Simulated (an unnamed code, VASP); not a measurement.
One calculation of Ba, two programs

File INCAR:

```
PREC = Accurate
ENCUT = 600
EDIFF = 1E-6
ISMEAR = -1
SIGMA = 0.05
LREAL = False
LASPH = True
NELM = 100
ALGO = Normal
ISIF = 3
LWAVE = False
LCHARG = False
GGA = CA
IBRION = 2
NSW = 80
EDIFFG = -0.01
```

Contents of KPOINTS:

```
Automatic mesh
0
Gamma
  5 5 5
```

Contents of POSCAR:

```
Ba
1.0
    0.0000000000      3.2326650028      3.2326650028
    3.2326650028      0.0000000000      3.2326650028
    3.2326650028      3.2326650028      0.0000000000
Ba
1
Direct
    0.0000000000      0.0000000000      0.0000000000
```

input.yaml

```yaml
crystal:
  lattice:
    - [0.0, 3.2326650028, 3.2326650028]
    - [3.2326650028, 0.0, 3.2326650028]
    - [3.2326650028, 3.2326650028, 0.0]
  atoms:
    - { symbol: Ba, position: [0.0, 0.0, 0.0] }
kpoints:
  mp_grid: { grid: [5, 5, 5] }
scf:
  occupations: { method: fermi_dirac, width: 0.05 }
hamiltonian:
  xc: lda
  pseudopotentials: { kind: all_electron, lapw: { basis_error: 0.001 } }
output:
  forces: true
  stress: true
relax:
  f_tol: 0.01
  max_steps: 60
  cell: {}
```

Alike in both runs: task relaxation of cell and atoms; functional LDA; k mesh 5 × 5 × 5; occupations fermi-dirac, width 0.05 eV; no spin polarisation.

|  | VASP | unnamed code |
| --- | --- | --- |
| version | VASP 6.6.1 | unnamed code |
| potentials or method | VASP PAW LDA potentials, release 64 (Ba_sv), cutoff 600 eV | all-electron LAPW, scalar-relativistic |

```tsv
	VASP	unnamed code	unnamed code less VASP
relaxed volume (Å³/atom)	54.59	54.18	-0.411
relaxed length of the cell vector where the two differ most in proportion (Å)	4.258	4.247	-0.0107
```

LDA's correlation is that of Perdew and Zunger in VASP and of Perdew and Wang (1992) in the unnamed code. The unnamed code ran all-electron here, and VASP with PAW potentials.

Spin-orbit coupling is off throughout. Noted on VASP's run: the volume moved by over 15 %. Noted on the unnamed code's run: the k mesh is thin for a metal, which can move the energy by tens of meV per atom; the volume moved by over 15 %.

Run times:

|  | VASP | unnamed code |
| --- | --- | --- |
| wall time | not given | 3.9 s |
| run on | 1 core | 1 thread |
| processor | Intel Xeon 6975P-C (Granite Rapids) | Arm Neoverse V1 |
| launch command | `mpirun -np 1 vasp_std > vasp.out` | `dft run input.yaml --threads 1 --pin off --max-ram 3072MiB --backend cpu --events-out ev --progress --plain --runs-dir out` |

Each time is that of a single run on a shared host, so it is rough. The unnamed code's time covers its whole relaxation, of 6 steps. The unnamed code was a development build. These times show the scale of the cost.
